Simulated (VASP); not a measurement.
Here is a VASP 6.6.1 calculation.

The input INCAR:

```
PREC = Accurate
ENCUT = 500
EDIFF = 1E-6
ISMEAR = 0
SIGMA = 0.1
LREAL = False
LASPH = True
NELM = 120
ALGO = Normal
ISIF = 2
LWAVE = False
LCHARG = True
GGA = PE
LELF = True
LVHAR = True
NBANDS = 16
GGA_COMPAT = False
```

The input KPOINTS:

```
Automatic mesh
0
Gamma
  4 4 4
```

The input POSCAR:

```
CsHf
1.0
    4.2270900100      0.0000000000      0.0000000000
    0.0000000000      4.2270900100      0.0000000000
    0.0000000000      0.0000000000      4.2270900100
Cs Hf
1 1
Direct
    0.5000000000      0.5000000000      0.5000000000
    0.0000000000      0.0000000000      0.0000000000
```

Potentials or basis: VASP PAW PBE potentials, release 64 (Cs_sv, Hf_pv).

The run is started by

```console
$ cat potpaw_PBE.64/Cs_sv/POTCAR potpaw_PBE.64/Hf_pv/POTCAR > POTCAR
$ mpirun -np 1 vasp_std > vasp.out
```

(1) Estimate the band gap on the k mesh.

(2) Predict the pressure.

Answers

(1) zero (an odd number of electrons rules out a gap without spin polarisation).

(2) -0.9 GPa.

Caveat: the k points lie up to 0.37 Å⁻¹ apart, too coarse for converged energies and pressures of a metal; spin-orbit coupling is left out, which moves the levels of the heavy elements.

Time and hardware: the PBE single point behind this (2 atoms in its input) took 11 s on one MPI rank of Intel Xeon 8481C. The host was shared, so the time is rough.
